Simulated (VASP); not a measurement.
# ZrS2: single point with PBE

The system is ZrS2.

```
Zr S
1.0
     3.63000    0.03630    0.03630
    -1.78356    3.12552    0.01329
     0.05850    0.05850    5.85000
Zr S
1 2
Direct
  0.00000 0.00000 0.00000
  0.33333 0.66667 0.24920
  0.66667 0.33333 0.75080
```

This cell differs from its parent crystal: equal xy, yz and zx shear strains of +2 %.

```yaml
Program: VASP 6.6.1
Task: single point
Functional: PBE
Potentials_or_basis: VASP PAW PBE potentials, release 64 (Zr_sv, S)
Cutoff: 500 eV
k_mesh: 10 × 10 × 5
Occupations: fermi-dirac, width 0.01 eV
Spin: no spin polarisation
Dipole_correction: no
Further_INCAR_settings: ALGO = Normal; EDIFF = 1e-06; NBANDS = 19
```

- Pressure: 3.0 GPa
- Largest force: 0.272 eV/Å
- Band gap on the k mesh: 0.73 eV (least direct gap 1.44 eV)

Forces on the atoms (eV/Å):
```
Zr   0.000  0.000  0.000
S   -0.139 -0.206  0.110
S    0.139  0.206 -0.110
```

Stress tensor (GPa, compression positive):
```
 3.71 -0.71 -1.06
-0.71  2.70 -1.56
-1.06 -1.56  2.70
```

Levels at points of the mesh, in eV from the valence-band top:
| k point | band 9 | band 10 | band 11 | band 12 | band 13 | band 14 | band 15 | band 16 |
| --- | --- | --- | --- | --- | --- | --- | --- | --- |
| (0.00, 0.00, 0.00) | -2.76 | -0.19 | -0.07 | 0.00 | 1.43 | 1.64 | 2.24 | 4.79 |
| (0.50, 0.00, 0.00) | -2.63 | -2.41 | -2.03 | -1.20 | 0.95 | 3.29 | 3.63 | 5.66 |
| (0.00, 0.50, 0.00) | -2.68 | -2.55 | -1.95 | -1.27 | 1.04 | 3.29 | 3.75 | 5.78 |
| (0.50, 0.50, 0.00) | -2.68 | -2.55 | -1.92 | -1.36 | 1.00 | 3.34 | 3.73 | 5.77 |

It took 5.9 min on 1 thread of Oxide Virtual Turin-like Processor, on a shared host, peak memory 0.36 GiB.

Caveat: the cell differs from its parent crystal (equal xy, yz and zx shear strains of +2 %); the cell stands under pressure; semilocal functionals underestimate gaps, and a narrow one can read as zero. A k mesh can miss the band edges.
